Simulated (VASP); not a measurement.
A run of VASP 6.6.1 is set up as follows.

Contents of INCAR:

```
SYSTEM = Si3N4
ALGO     = Normal         ! electronic algorithm
EDIFF    = 1E-6           ! SCF threshold, eV
EDIFFG   = -0.002         ! ionic threshold
ENCUT    = 600            ! plane-wave cutoff, eV
IBRION   = 2              ! ionic algorithm
ISIF     = 3              ! what is computed and relaxed
ISMEAR   = 0              ! smearing method
LASPH    = .TRUE.         ! aspherical terms in the spheres
LCHARG   = .FALSE.        ! write CHGCAR
LREAL    = .FALSE.        ! projectors in reciprocal space
LWAVE    = .FALSE.        ! write WAVECAR
NELM     = 80             ! most SCF steps
NSW      = 100            ! ionic steps
PREC     = Accurate       ! precision mode
SIGMA    = 0.02           ! smearing width, eV
```

File KPOINTS:

```
k-points
0
G
  6 6 6
  0 0 0
```

Contents of POSCAR:

```
Si3N4
1.0
    0.0000000000      3.8447059991      3.8447059991
    3.8447059991      0.0000000000      3.8447059991
    3.8447059991      3.8447059991      0.0000000000
Si N
6 8
Direct
    0.6250000000      0.6250000000      0.1250000000
    0.6250000000      0.1250000000      0.6250000000
    0.1250000000      0.6250000000      0.6250000000
    0.6250000000      0.6250000000      0.6250000000
    0.2500000000      0.2500000000      0.2500000000
    0.0000000000      0.0000000000      0.0000000000
    0.8675701074      0.8675701074      0.8675701074
    0.8527103222      0.3824298926      0.3824298926
    0.3824298926      0.3824298926      0.8527103222
    0.3824298926      0.8527103222      0.3824298926
    0.8675701074      0.8675701074      0.3972896778
    0.8675701074      0.3972896778      0.8675701074
    0.3824298926      0.3824298926      0.3824298926
    0.3972896778      0.8675701074      0.8675701074
```

Potentials or basis: VASP PAW LDA potentials, release 64 (Si, N).

Launch:

```console
$ cat potpaw_LDA.64/Si/POTCAR potpaw_LDA.64/N/POTCAR > POTCAR
$ mpirun -np 1 vasp_std > vasp.out
```

(1) Predict the band gap on the k mesh.

(2) Estimate the relaxed volume.

Results:

(1) 3.34 eV (least direct gap 3.37 eV).

(2) 8.14 Å³/atom.

The LDA cell relaxation behind this (14 atoms in its input) needed 4.2 min of wall time on one MPI rank of Intel Xeon 8481C. The host was shared with other jobs, which can slow a run.
